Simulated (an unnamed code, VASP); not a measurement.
TiSi2 in VASP and in the unnamed code

```
Ti Si
1.0
     1.72651   -6.55322    0.00000
     1.72651    6.55322    0.00000
     0.00000    0.00000    3.49101
Ti Si
2 4
Cartesian
  1.7265 -5.2100 2.6183
  1.7265 5.2100 0.8728
  1.7265 -0.7861 2.6183
  1.7265 0.7861 0.8728
  1.7265 3.2803 2.6183
  1.7265 -3.2803 0.8728
```

Change from the starting cell: volume 13.166 Å^3 an atom, stretch along b over the lengths across it, relative to the relaxed cell 1.0000.

Alike in both runs: task single point; functional PBEsol; k mesh 14 × 14 × 12; occupations gaussian, width 0.15 eV; no spin polarisation.

```csv
,VASP,unnamed code
version,VASP 6.6.1,unnamed code
potentials or method,"VASP PAW PBE potentials, release 64 (Ti_sv, Si)","scalar-relativistic, plane waves, PAW"
plane-wave cutoff (eV),520,520
valence electrons in the cell,40,40
```

VASP gave:

| Property | Result |
| --- | --- |
| gap on the k mesh at the Fermi level (eV) | none |
| pressure (GPa) | 9.3 |
| traceless stress, the component that is largest in VASP (GPa) | 1.30 |
| rms of the force components (eV/Å) | 0.087 |

Task: What did the unnamed code give for the same quantities?

Result: gap on the k mesh at the Fermi level (eV): none; pressure (GPa): 9.2; traceless stress, the component that is largest in VASP (GPa): 1.26; rms of the force components (eV/Å): 0.086.

VASP's potentials were made for PBE, not for PBEsol, and the unnamed code warns of the same on its side. Atom by atom the forces differ by 0.000 eV/Å (rms over components). A gap of «none» marks a metal or a gap that the smearing closes. With one functional, cell and mesh, what is left measures potentials, basis and numerics.

How long it took:

|  | VASP | unnamed code |
| --- | --- | --- |
| wall time | not given | 30 s |
| run on | 1 core | 4 threads |
| processor | Intel Xeon Platinum 8375C (Ice Lake) | Arm Neoverse N1 |
| launch command | `mpirun -np 1 vasp_std > vasp.out` | `dft run input.yaml --threads 4 --pin off --max-ram 8192MiB --backend cpu --events-out ev --progress --plain --runs-dir out` |

Each time is that of a single run on a host shared with other jobs, which can slow it. A run may also have computed things that aren't shown. The unnamed code was a development build.
